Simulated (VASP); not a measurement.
Input of a VASP 6.6.1 run:

INCAR

```
SYSTEM = MgO
ALGO = Normal
EDIFF = 1E-7
EDIFFG = -0.002
ENCUT = 600
GGA = PE
GGA_COMPAT = .FALSE.
IBRION = 2
ISIF = 3
ISMEAR = 0
LASPH = .TRUE.
LCHARG = .FALSE.
LREAL = .FALSE.
LWAVE = .FALSE.
NELM = 120
NELMIN = 4
NSW = 100
PREC = Accurate
PSTRESS = 232.0
SIGMA = 0.02
```

Contents of KPOINTS:

```
k-points
0
G
  10 10 10
  0 0 0
```

File POSCAR:

```
MgO
1.0
    0.0000000000      2.0431934091      2.0431934091
    2.0431934091      0.0000000000      2.0431934091
    2.0431934091      2.0431934091      0.0000000000
Mg O
1 1
Direct
    0.0000000000      0.0000000000      0.0000000000
    0.5000000000      0.5000000000      0.5000000000
```

Potentials or basis: VASP PAW PBE potentials, release 64 (Mg, O).

Launch:

```sh
$ cat potpaw_PBE.64/Mg/POTCAR potpaw_PBE.64/O/POTCAR > POTCAR
$ mpirun -np 1 vasp_std > vasp.out
```

(1) Estimate the relaxed volume.

(2) Estimate the space group after relaxing (to 0.1 Å).

Answers

(1) 8.49 Å³/atom.

(2) Fm-3m (No. 225).

Caveat: the cell is relaxed towards a set pressure, so the run minimises the enthalpy, not the energy.

Run time: the PBE cell relaxation behind this (2 atoms in its input) took 15 s (wall time) on one MPI rank of Intel Xeon (Emerald Rapids). The host was shared with other jobs.
